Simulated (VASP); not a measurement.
Wanted: the native input for a VASP 6.6.1 run.

- Task: single point
- Functional: LDA
- Potentials or basis: VASP PAW LDA potentials, release 64 (W_sv, Se)
- Cutoff: 520 eV
- k mesh: 9 × 9 × 2
- Occupations: gaussian, width 0.05 eV
- Spin: no spin polarisation
- Dipole correction: no
- Further INCAR settings: ALGO = Normal; EDIFF = 1e-06; NBANDS = 35

The structure of WSe2 lies in POSCAR:

```
WSe2
1.0
    3.2486079436      0.0000000000      0.0000000000
   -1.6243039718      2.8133770061      0.0000000000
    0.0000000000      0.0000000000     23.6283233151
W Se
2 4
Direct
    0.5902877751      0.3333333333      0.1354666708
    0.3940499130      0.6666666667      0.8645333292
    0.2902379514      0.6666666667      0.2058884835
    0.7263946649      0.3333333333      0.9351101390
    0.2915786238      0.6666666667      0.0648898610
    0.7282497319      0.3333333333      0.7941115165
```

This cell differs from its parent crystal: atoms displaced along several vibrational modes.

These files were run (other wordings do the same):

INCAR

```
ALGO = Normal
EDIFF = 1E-6
ENCUT = 520
ISIF = 2
ISMEAR = 0
LASPH = T
LCHARG = T
LELF = T
LREAL = F
LVHAR = T
LWAVE = F
NBANDS = 35
NELM = 60
PREC = Accurate
SIGMA = 0.05
```

KPOINTS

```
k-points
0
Gamma
  9 9 2
```

Potentials or basis: VASP PAW LDA potentials, release 64 (W_sv, Se).

The run is started by

```bash
$ cat potpaw_LDA.64/W_sv/POTCAR potpaw_LDA.64/Se/POTCAR > POTCAR
$ mpirun -np 1 vasp_std > vasp.out
```

Results of the run:

```yaml
Largest_force: 2.181 eV/Å
Band_gap_on_the_k_mesh: 1.33 eV (least direct gap 1.68 eV)
```

Caveat: the cell differs from its parent crystal (atoms displaced along several vibrational modes); there is no dipole correction, which matters where the two faces differ; spin-orbit coupling is left out, which moves the levels of the heavy elements.

Wall time 7.9 min on 1 thread of Intel(R) Xeon(R) Platinum 8488C (Sapphire Rapids), with other jobs on the host, peak memory 0.6 GiB.
